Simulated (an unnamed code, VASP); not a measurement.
One calculation of AlGaAs2, two programs

```
CELL_PARAMETERS angstrom
2.86341 2.86310 5.74603
-2.86536 -2.86540 5.74817
8.59599 -5.73239 2.87322
ATOMIC_POSITIONS crystal
Al 0.40014 0.99914 0.20024
Al 0.30060 0.49895 0.39975
Al 0.80015 0.99941 0.39976
Al 0.70008 0.49886 0.59958
Al 0.90008 0.49909 0.20032
Ga 0.19994 0.99896 0.59991
Ga 0.10009 0.49836 0.79991
Ga 0.59946 0.99896 0.79985
Ga 0.00001 0.99889 0.99994
Ga 0.49988 0.49874 0.99985
As 0.57631 0.87324 0.59916
As 0.47605 0.37436 0.79934
As 0.97519 0.87381 0.80000
As 0.37549 0.87423 0.00061
As 0.77457 0.87354 0.20066
As 0.67529 0.37393 0.39984
As 0.17512 0.87347 0.39933
As 0.07493 0.37468 0.59921
As 0.87534 0.37446 0.00069
As 0.27465 0.37351 0.20064
```

Alike in both runs: functional PBE; k mesh 3 × 3 × 2; occupations gaussian, width 0.1 eV; no spin polarisation.

The unnamed code relaxed the structure, and its values are those at the end. VASP's run is a single point on that final structure, the one shown.

|  | VASP | unnamed code |
| --- | --- | --- |
| version | VASP 6.6.1 | unnamed code |
| potentials or method | VASP PAW PBE potentials, release 64 (Al, Ga_d, As), cutoff 520 eV | scalar-relativistic, plane waves, PAW |
| valence electrons in the cell | 130 | 230 |

```csv
,VASP,unnamed code,unnamed code less VASP
gap on the k mesh at the Fermi level (eV),0.89,0.89,-0.003
least direct gap on the mesh (eV),0.89,0.89,-0.003
pressure (GPa),0.2,0.0,-0.16
rms of the force components (eV/Å),0.013,0.014,+0.0002
```

VASP's potentials hold 130 valence electrons a cell and the unnamed code's 230, so a difference there can come from the potentials and not from the codes.

How long it took:

- unnamed code: 62 s of wall time on 4 threads of an Arm Neoverse V2, started by `dft run input.yaml --threads 4 --pin off --max-ram 9216MiB --backend cpu --events-out ev --progress --plain --runs-dir out`.

Each time is that of a single run on a host shared with other jobs, which can slow it. The unnamed code's time covers its whole relaxation, of 3 steps. The unnamed code was a development build. These times show the scale of the cost.
